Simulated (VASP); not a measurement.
# C (P-1) in VASP: notebook

The runs below take C through single point, with PBE.

Program: VASP 6.6.1. These are calculated values, not measurements. Logs are shortened: lines on timing, memory, paths and dates and some standing lists are left out, and cuts for length are marked.

## (1) The cell of the first run

The typed cell holds 12 atoms: a = 2.525 Å, b = 2.525 Å, c = 12.382 Å, α = 88.83°, β = 87.66°, γ = 60.00°.

## (2) Single point, PBE (the part above a cut slid along it)

The input, INCAR:

```
PREC = Accurate ; ENCUT = 520
EDIFF = 1E-6 ; ISMEAR = 0
SIGMA = 0.05 ; LREAL = F
LASPH = T ; NELM = 80
ALGO = Normal ; ISIF = 2
LWAVE = F ; LCHARG = F
GGA = PE ; NBANDS = 36
```

The input, KPOINTS:

```
regular mesh
0
Gamma
  10 10 2
```

The input, POSCAR:

```
C
1.0
    1.7857375322     -1.7857375322      0.0000000000
    1.7857375322      0.0000000000     -1.7857375322
    7.5000976352      6.7858026224      7.1429501288
C
12
Direct
    0.6124933333      0.6666666667      0.2708666667
   -0.0208400000      0.0000000000      0.1042000000
    0.2458266667      0.3333333333      0.4375333333
    0.5124933333      0.6666666667      0.7708666667
    0.8791600000      1.0000000000      0.6042000000
    0.1458266667      0.3333333333      0.9375333333
    0.5874933333      0.6666666667      0.3958666667
    0.9541600000      1.0000000000      0.2292000000
    0.2208266667      0.3333333333      0.5625333333
    0.4874933333      0.6666666667      0.8958666667
   -0.1458400000      0.0000000000      0.7292000000
    0.3208266667      0.3333333333      0.0625333333
```

Potentials or basis: VASP PAW PBE potentials, release 64 (C).

Launch:

```bash
$ cat potpaw_PBE.64/C/POTCAR > POTCAR
$ mpirun -np 1 vasp_std > vasp.out
```

OUTCAR:

```text
PREC = Accurate
   ENCUT = 520
   EDIFF = 1E-6
   ISMEAR = 0
   LREAL = F
   LASPH = T
   NELM = 80
   ISIF = 2
   GGA = PE

 ion  position               nearest neighbor table
   1  0.612  0.667  0.271-   7 1.55   8 1.55   8 1.55   8 1.55
   2  0.979  0.000  0.104-   8 1.55  12 1.55  12 1.55  12 1.55
   3  0.246  0.333  0.438-   7 1.55   7 1.55   7 1.55   9 1.55
   4  0.512  0.667  0.771-  10 1.55  11 1.55  11 1.55  11 1.55
   5  0.879  0.000  0.604-  11 1.55   9 1.55   9 1.55   9 1.55
   6  0.146  0.333  0.938-  10 1.55  10 1.55  10 1.55  12 1.63
   7  0.587  0.667  0.396-   3 1.55   3 1.55   3 1.55   1 1.55
   8  0.954  0.000  0.229-   2 1.55   1 1.55   1 1.55   1 1.55
   9  0.221  0.333  0.563-   3 1.55   5 1.55   5 1.55   5 1.55
  10  0.487  0.667  0.896-   6 1.55   6 1.55   6 1.55   4 1.55
  11  0.854  0.000  0.729-   5 1.55   4 1.55   4 1.55   4 1.55
  12  0.321  0.333  0.063-   2 1.55   2 1.55   2 1.55   6 1.63

  LATTYP: Found a base centered monoclinic cell.
 ALAT       =     2.5254142369
 B/A-ratio  =     1.7320508076
 C/A-ratio  =     4.9030602689
 COS(beta)  =    -0.0407908508

  Lattice vectors:

 A1 = (   0.0000000000,   1.7857375322,  -1.7857375322)
 A2 = (  -1.7857375322,   0.0000000000,   1.7857375322)
 A3 = (   7.5000976352,   6.7858026224,   7.1429501288)

Analysis of symmetry for initial positions (statically):
=====================================================================
 Subroutine PRICEL returns:
 Original cell was already a primitive cell.

 Routine SETGRP: Setting up the symmetry group for a
 base centered monoclinic supercell.

 Subroutine GETGRP returns: Found  2 space group operations
 (whereof  1 operations were pure point group operations)
 out of a pool of  4 trial point group operations.

The static configuration has the point symmetry C_1 .
 The point group associated with its full space group is S_2 .

Analysis of symmetry for dynamics (positions and initial velocities):
=====================================================================
 Subroutine PRICEL returns:
 Original cell was already a primitive cell.

 Routine SETGRP: Setting up the symmetry group for a
 base centered monoclinic supercell.

 Subroutine GETGRP returns: Found  2 space group operations
 (whereof  1 operations were pure point group operations)
 out of a pool of  4 trial point group operations.

The dynamic configuration has the point symmetry C_1 .
 The point group associated with its full space group is S_2 .

 Subroutine INISYM returns: Found  2 space group operations
 (whereof  1 operations are pure point group operations),
 and found     1 'primitive' translations

----------------------------------------------------------------------------------------

                                     Primitive cell

  volume of cell :      68.3336

  direct lattice vectors                    reciprocal lattice vectors
     1.785737532 -1.785737532  0.000000000     0.177331025 -0.382661685  0.177331025
     1.785737532  0.000000000 -1.785737532     0.186664237  0.186664237 -0.373328473
     7.500097635  6.785802622  7.142950129     0.046666059  0.046666059  0.046666059

  length of vectors
     2.525414237  2.525414237 12.382258207     0.457517814  0.457232133  0.080827985

  position of ions in fractional coordinates (direct lattice)
     0.612493333  0.666666667  0.270866667
     0.979160000  0.000000000  0.104200000
     0.245826667  0.333333333  0.437533333
     0.512493333  0.666666667  0.770866667
     0.879160000  0.000000000  0.604200000
     0.145826667  0.333333333  0.937533333
     0.587493333  0.666666667  0.395866667
     0.954160000  0.000000000  0.229200000
     0.220826667  0.333333333  0.562533333
     0.487493333  0.666666667  0.895866667
     0.854160000  0.000000000  0.729200000
     0.320826667  0.333333333  0.062533333

  ion indices of the primitive-cell ions
   primitive index   ion index
                 1           1
                 2           2
                 3           3
                 4           4
                 5           5
                 6           6
                 7           7
                 8           8
                 9           9
                10          10
                11          11
                12          12

----------------------------------------------------------------------------------------

 KPOINTS: regular mesh

Automatic generation of k-mesh.
 Grid dimensions read from file:
 generate k-points for:   10   10    2

 Generating k-lattice:

  Cartesian coordinates                     Fractional coordinates (reciprocal lattice)
     0.017733102 -0.038266169  0.017733102     0.100000000  0.000000000 -0.000000000
     0.018666424  0.018666424 -0.037332847     0.000000000  0.100000000  0.000000000
     0.023333030  0.023333030  0.023333030     0.000000000  0.000000000  0.500000000

  Length of vectors
     0.045751781  0.045723213  0.040413993

  Shift w.r.t. Gamma in fractional coordinates (k-lattice)
     0.000000000  0.000000000  0.000000000

 Subroutine IBZKPT returns following result:
 ===========================================

 Found    104 irreducible k-points:

 Following reciprocal coordinates:
            Coordinates               Weight
  0.000000  0.000000  0.000000      1.000000
  0.100000  0.000000  0.000000      2.000000
 -0.100000 -0.100000 -0.000000      2.000000
  0.200000  0.000000  0.000000      2.000000
 -0.200000 -0.200000 -0.000000      2.000000
  0.300000  0.000000  0.000000      2.000000
[... 16 lines left out ...]
  0.300000  0.400000  0.000000      2.000000
 -0.200000  0.100000 -0.000000      2.000000
 [... further k-points ...]
   k-points           NKPTS =    104   k-points in BZ     NKDIM =    104   number of bands    NBANDS=     36
   number of dos      NEDOS =    301   number of ions     NIONS =     12
   total plane-waves  NPLWV =  38400
   dimension x,y,z NGX =    20 NGY =   20 NGZ =   96
   dimension x,y,z NGXF=    40 NGYF=   40 NGZF=  192
   ions per type =              12
   NGX,Y,Z   is equivalent  to a cutoff of  13.17, 13.17, 12.89 a.u.
   NGXF,Y,Z  is equivalent  to a cutoff of  26.33, 26.33, 25.78 a.u.
 SYSTEM =  unknown system
   PREC   = accura    normal or accurate (medium, high low for compatibility)
   ISTART =      0    job   : 0-new  1-cont  2-samecut
   ICHARG =      2    charge: 1-file 2-atom 10-const
   ISPIN  =      1    spin polarized calculation?
   LNONCOLLINEAR =      F non collinear calculations
   LSORBIT =      F    spin-orbit coupling
   LASPH  =      T    aspherical Exc in radial PAW
   ENCUT  =  520.0 eV  38.22 Ry    6.18 a.u.   4.70  4.70 23.02*2*pi/ulx,y,z
   NELM   =     80;   NELMIN=  2; NELMDL= -5     # of ELM steps
   EDIFF  = 0.1E-05   stopping-criterion for ELM
   LREAL  =      F    real-space projection
   EDIFFG = 0.1E-04   stopping-criterion for IOM
   NSW    =      0    number of steps for IOM
   IBRION =     -1    ionic relax: 0-MD 1-quasi-New 2-CG
   NFREE  =      0    steps in history (QN), initial steepest desc. (CG)
   ISIF   =      2    stress and relaxation
   ISYM   =      2    0-nonsym 1-usesym 2-fastsym
   POTIM  = 0.5000    time-step for ionic-motion
   TEBEG  =    0.0;   TEEND  =   0.0 temperature during run
   PSTRESS=    0.0 pullay stress
   NELECT =      48.0000    total number of electrons
   NUPDOWN=      -1.0000    fix difference up-down
   EMIN   =  10.00;   EMAX   =-10.00  energy-range for DOS
   EFERMI =   0.00;   METHOD = LEGACY
   ISMEAR =     0;   SIGMA  =   0.05  broadening in eV -4-tet -1-fermi 0-gaus
   EFERMI_NEDOS =   21; number of points for ismear=-14 and -15
   IALGO  =     38    algorithm
   IMIX   =      4    mixing-type and parameters
     AMIX     =   0.40;   BMIX     =  1.00
     AMIX_MAG =   1.60;   BMIX_MAG =  1.00
  volume/ion in A,a.u.               =       5.69        38.43
  Fermi-wavevector in a.u.,A,eV,Ry     =   1.455271  2.750063 28.814604  2.117814
  Thomas-Fermi vector in A             =   2.572325
   LORBIT       =      0    0 simple, 1 ext, 2 COOP (PROOUT), +10 PAW based schemes
   GGA     = PE    functional components
   LHFCALC =     F    Hartree Fock is set to
   AEXX    =    0.0000 exact exchange contribution
   IVDW    =     0    specifies the selected vdW correction
   LEPSILON=     F    determine dielectric tensor
   LRPA    =     F    only Hartree local field effects (RPA)
 non-spin polarized calculation
 Gauss-broadening in eV      SIGMA  =   0.05
  energy-cutoff  :      520.00
  volume of cell :       68.33
 maximum number of plane-waves:      1867
   NGX =  9   NGY =  9   NGZ = 47

 number of electron      47.9999994 magnetization

 Free energy of the ion-electron system (eV)
  ---------------------------------------------------
  ext. energy  EPLUGINS =         0.00000000
  ---------------------------------------------------
  free energy    TOTEN  =      -108.09319599 eV

  energy without entropy =     -108.09319599  energy(sigma->0) =     -108.09319599

 E-fermi :  10.4128     XC(G=0): -13.2437

 val. band max:       10.1007914569   @ k =   0.0000   0.0000   0.0000
 cond. band min:      12.7284414230   @ k =   0.5000   0.0000   0.0000
 fundamental gap:      2.6276499661
 Fermi energy:        10.4128198234

 k-point     1 :       0.0000    0.0000    0.0000
  band No.  band energies     occupation
      1     -11.7433      2.00000
      2     -10.9773      2.00000
      3     -10.9772      2.00000
      4      -8.7507      2.00000
      5      -8.7145      2.00000
      6      -6.0015      2.00000
[... 28 lines left out ...]
     35      17.8582      0.00000
     36      17.9217      0.00000
[... 866 lines left out ...]
      6      -4.5177      2.00000
[... 28 lines left out ...]
     35      19.2694      0.00000
     36      20.1109      0.00000

 [... further k-points ...]

------------------------ aborting loop because EDIFF is reached ----------------------------------------

  FORCE on cell =-STRESS in cart. coord.  units (eV):
  Direction    XX          YY          ZZ          XY          YZ          ZX
  --------------------------------------------------------------------------------------
  -------------------------------------------------------------------------------------
  Total       -6.5177306      5.8382981      1.7795902      0.8862728      4.0872585     -2.9206076
  in kB     -152.8174205    136.8871623     41.7250107     20.7799193     95.8315604    -68.4777783
  external PRESSURE =       8.5982508 kB  Pullay stress =       0.0000000 kB

 VOLUME and BASIS-vectors are now :
 -----------------------------------------------------------------------------
  energy-cutoff  :      520.00
  volume of cell :       68.33
      direct lattice vectors                 reciprocal lattice vectors
     1.785737532 -1.785737532  0.000000000     0.177331025 -0.382661685  0.177331025
     1.785737532  0.000000000 -1.785737532     0.186664237  0.186664237 -0.373328473
     7.500097635  6.785802622  7.142950129     0.046666059  0.046666059  0.046666059

 POSITION                                       TOTAL-FORCE (eV/Angst)
 -----------------------------------------------------------------------------------
      4.31577      0.74430      0.74430         0.003845     -0.012023      0.000899
      2.53003     -1.04144      0.74430         0.032992     -0.007670      0.292963
      4.31577      2.53003      2.53003         0.003162     -0.004626     -0.000882
      7.88725      4.31577      4.31577         0.227466     -0.308806     -0.095114
      6.10151      2.53003      4.31577         0.024956     -0.029694     -0.005869
      7.88725      6.10151      6.10151         2.352156     -2.641240     -0.106600
      5.20864      1.63716      1.63716        -0.024956      0.029694      0.005869
      3.42290     -0.14857      1.63716        -0.227466      0.308806      0.095114
      5.20864      3.42290      3.42290        -0.003162      0.004626      0.000882
      8.78011      5.20864      5.20864        -0.032992      0.007670     -0.292963
      6.99438      3.42290      5.20864        -0.003845      0.012023     -0.000899
      1.63716     -0.14857     -0.14857        -2.352156      2.641240      0.106600
 -----------------------------------------------------------------------------------
    total drift:                               -0.000012     -0.000003     -0.000003

  FREE ENERGIE OF THE ION-ELECTRON SYSTEM (eV)
  ---------------------------------------------------
  free  energy   TOTEN  =      -108.0931959862 eV

  energy  without entropy=     -108.0931959862  energy(sigma->0) =     -108.09319599
```

Run time: 2.3 min. Hardware: 1 thread of Intel Xeon Platinum 8559C (Emerald Rapids), shared host; peak memory 0.27 GiB.

What came out:

```yaml
Free_energy: -108.0932 eV
Pressure: 0.9 GPa
Largest_force: 3.538 eV/Å
Band_gap_on_the_k_mesh: 2.63 eV (least direct gap 4.62 eV)
```

Forces on the atoms (eV/Å):
```
C    0.004 -0.012  0.001
C    0.033 -0.008  0.293
C    0.003 -0.005 -0.001
C    0.227 -0.309 -0.095
C    0.025 -0.030 -0.006
C    2.352 -2.641 -0.107
C   -0.025  0.030  0.006
C   -0.227  0.309  0.095
C   -0.003  0.005  0.001
C   -0.033  0.008 -0.293
C   -0.004  0.012 -0.001
C   -2.352  2.641  0.107
```

Caveat: the cell differs from its parent crystal (the part above a cut slid along it); the stress differs along the axes, from -15 to 14 GPa; forces of over 1 eV/Å act on the atoms, so gaps and moduli don't describe the material at rest. A k mesh can miss the band edges.

## (3) Single point, PBE (the part above a cut slid along it)

The input, INCAR:

```
SYSTEM = C
  PREC = Accurate
  ENCUT = 520
  EDIFF = 1E-6
  ISMEAR = 0
  SIGMA = 0.05
  LREAL = .False.
  LASPH = .True.
  NELM = 60
  ALGO = Normal
  ISIF = 2
  LWAVE = .False.
  LCHARG = .False.
  GGA = PE
  NBANDS = 36
```

The input, KPOINTS:

```
regular mesh
0
Gamma
  10 10 2
  0 0 0
```

The input, POSCAR:

```
C
1.0
    1.7857375322     -1.7857375322      0.0000000000
    1.7857375322      0.0000000000     -1.7857375322
    7.3215238820      6.9643763756      7.1429501288
C
12
Direct
    0.6395800000      0.6666666667      0.2708666667
   -0.0104200000      0.0000000000      0.1042000000
    0.2895800000      0.3333333333      0.4375333333
    0.5895800000      0.6666666667      0.7708666667
    0.9395800000      1.0000000000      0.6042000000
    0.2395800000      0.3333333333      0.9375333333
    0.6270800000      0.6666666667      0.3958666667
    0.9770800000      1.0000000000      0.2292000000
    0.2770800000      0.3333333333      0.5625333333
    0.5770800000      0.6666666667      0.8958666667
   -0.0729200000      0.0000000000      0.7292000000
    0.3270800000      0.3333333333      0.0625333333
```

Potentials or basis: VASP PAW PBE potentials, release 64 (C).

Launch:

```bash
$ cat potpaw_PBE.64/C/POTCAR > POTCAR
$ mpirun -np 1 vasp_std > vasp.out
```

Run time: 2.1 min. Hardware: 1 thread of Intel Xeon Platinum 8559C (Emerald Rapids), shared host; peak memory 0.28 GiB.

Results (log left out):

```yaml
Free_energy: -108.8540 eV
Pressure: 0.7 GPa
Largest_force: 1.849 eV/Å
Band_gap_on_the_k_mesh: 3.64 eV
```

Forces in eV/Å, atoms in the order of the input:
```
C    0.003 -0.005  0.000
C    0.017 -0.008  0.082
C    0.002 -0.002  0.000
C    0.134 -0.155 -0.023
C    0.014 -0.015 -0.002
C    1.302 -1.313  0.007
C   -0.014  0.015  0.002
C   -0.134  0.155  0.023
C   -0.002  0.002  0.000
C   -0.017  0.008 -0.082
C   -0.003  0.005  0.000
C   -1.302  1.313 -0.007
```

Stress tensor (GPa, compression positive):
```
-7.39  0.50 -4.05
 0.50  7.87  4.62
-4.05  4.62  1.57
```

Levels at points of the mesh, in eV from the valence-band top:
```
           k point  band 22  band 23  band 24  band 25  band 26  band 27
(0.00, 0.00, 0.00)    -0.39    -0.24     0.00     5.24     5.37     5.46
(0.50, 0.00, 0.00)    -4.16    -3.07    -2.69     3.92     4.54     5.00
(0.50, 0.50, 0.00)    -4.16    -3.18    -2.98     4.53     4.75     5.05
(0.00, 0.50, 0.00)    -4.14    -3.18    -2.77     4.51     4.57     5.03
(0.00, 0.00, 0.50)    -0.54    -0.52    -0.45     5.60     5.71     5.78
(0.50, 0.00, 0.50)    -3.52    -3.35    -3.07     4.18     4.55     5.02
(0.50, 0.50, 0.50)    -3.70    -3.35    -3.35     4.55     4.62     5.70
(0.00, 0.50, 0.50)    -3.65    -3.34    -3.13     4.54     4.60     5.62
```

Caveat: the cell differs from its parent crystal (the part above a cut slid along it); the stress differs along the axes, from -7 to 8 GPa; forces of over 1 eV/Å act on the atoms, so gaps and moduli don't describe the material at rest. A k mesh can miss the band edges.
